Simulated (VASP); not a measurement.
Input of a VASP 6.6.1 run:

INCAR

```
SYSTEM = NbH2
PREC = Accurate
ENCUT = 500
EDIFF = 1E-6
ISMEAR = 0
SIGMA = 0.1
LREAL = .False.
LASPH = .True.
NELM = 120
ALGO = Normal
ISIF = 2
LWAVE = .False.
LCHARG = .True.
GGA = CA
LELF = .True.
LVHAR = .True.
NBANDS = 14
GGA_COMPAT = .False.
```

KPOINTS

```
Automatic mesh
0
Gamma
  16 16 16
  0 0 0
```

POSCAR

```
NbH2
1.0
    0.0000000000      2.2477719302      2.2477719302
    2.2477719302      0.0000000000      2.2477719302
    2.2477719302      2.2477719302      0.0000000000
Nb H
1 2
Direct
    0.0000000000      0.0000000000      0.0000000000
    0.2500000000      0.2500000000      0.2500000000
    0.7500000000      0.7500000000      0.7500000000
```

Potentials or basis: VASP PAW LDA potentials, release 64 (Nb_sv, H).

The run is started by

```console
$ cat potpaw_LDA.64/Nb_sv/POTCAR potpaw_LDA.64/H/POTCAR > POTCAR
$ mpirun -np 1 vasp_std > vasp.out
```

(1) What does it give for the pressure?

(2) Estimate the band gap on the k mesh.

## Answers

(1) -0.3 GPa.

(2) zero (an odd number of electrons rules out a gap without spin polarisation).

Caveat: an odd number of electrons without spin polarisation forces a metal; a magnetic or distorted state may lie lower.

Cost: the LDA single point behind this (3 atoms in its input) needed 32 s on one MPI rank of Intel Xeon 8481C. The host was shared with other jobs.
